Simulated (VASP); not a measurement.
Input of a VASP 6.6.1 run:

File POSCAR:

```
InP
1.0
    4.2024829624      0.0000000000      0.0000000000
   -2.1012414812      3.6394570044      0.0000000000
    0.0000000000      0.0000000000     28.0000000000
In P
1 1
Direct
    0.3333333333      0.6666666667      0.5090004566
    0.6666666667      0.3333333333      0.4909995434
```

File INCAR.step1:

```
  ALGO = Normal
  DIPOL = 0.5 0.5 0.500
  EDIFF = 1E-6
  ENCUT = 400
  GGA = PE
  GGA_COMPAT = False
  IDIPOL = 3
  ISIF = 2
  ISMEAR = 0
  IVDW = 12
  LASPH = True
  LCHARG = True
  LDIPOL = True
  LORBIT = 11
  LREAL = False
  LWAVE = False
  NBANDS = 16
  NEDOS = 2001
  NELM = 120
  NELMDL = -8
  PREC = Accurate
  SIGMA = 0.02
```

KPOINTS.step1

```
k-points
0
Gamma
  9 9 1
```

INCAR.step2

```
  ALGO = Normal
  DIPOL = 0.5 0.5 0.500
  EDIFF = 1E-6
  ENCUT = 400
  GGA = PE
  GGA_COMPAT = False
  ICHARG = 11
  IDIPOL = 3
  ISIF = 2
  ISMEAR = -5
  IVDW = 12
  LASPH = True
  LCHARG = False
  LDIPOL = True
  LORBIT = 11
  LREAL = False
  LWAVE = False
  NEDOS = 2001
  NELM = 120
  NELMDL = -8
  PREC = Accurate
  SIGMA = 0.02
```

KPOINTS.step2

```
k-points
0
Gamma
  14 14 1
```

Potentials or basis: VASP PAW PBE potentials, release 64 (In_d, P).

Run with:

```sh
$ cat potpaw_PBE.64/In_d/POTCAR potpaw_PBE.64/P/POTCAR > POTCAR
$ cp INCAR.step1 INCAR
$ cp KPOINTS.step1 KPOINTS
$ mpirun -np 1 vasp_std > vasp.out
$ cp INCAR.step2 INCAR
$ cp KPOINTS.step2 KPOINTS
$ mpirun -np 1 vasp_std > vasp.out
```

Q: Estimate the dispersion energy per atom.

A: -0.129 eV.

Time and hardware: the VASP run behind this (2 atoms in its input) took 4 min of wall time on one MPI rank of Intel Xeon 8481C. The host was shared with other jobs.
